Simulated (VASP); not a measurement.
Here is a VASP 6.6.1 calculation.

The input INCAR:

```
PREC = Accurate
ENCUT = 400
EDIFF = 1E-6
ISMEAR = 0
SIGMA = 0.01
LREAL = False
LASPH = True
NELM = 120
ALGO = Normal
ISIF = 2
LWAVE = False
LCHARG = False
GGA = PS
NBANDS = 8
GGA_COMPAT = False
NELMDL = -8
```

KPOINTS

```
regular mesh
0
Gamma
  1 1 1
```

File POSCAR:

```
H
1.0
    8.0000000000      0.0000000000      0.0000000000
    0.0000000000      8.0000000000      0.0000000000
    0.0000000000      0.0000000000      8.0000000000
H
2
Direct
    0.5000000000      0.5000000000      0.4562500000
    0.5000000000      0.5000000000      0.5437500000
```

Potentials or basis: VASP PAW PBE potentials, release 64 (H).

Run with:

```sh
$ cat potpaw_PBE.64/H/POTCAR > POTCAR
$ mpirun -np 1 vasp_gam > vasp.out
```

(1) Estimate the largest force.

(2) What does it give for the gap between the frontier levels?

## Answers

(1) 2.368 eV/Å.

(2) 10.13 eV.

Caveat: the PAW data sets were made with another functional, which shifts forces and pressure a little.

Time and hardware: the PBEsol single point behind this (2 atoms in its input) needed 14 s on one MPI rank of AMD EPYC 7R43 (Zen 3). The host was shared with other jobs, which can slow a run.
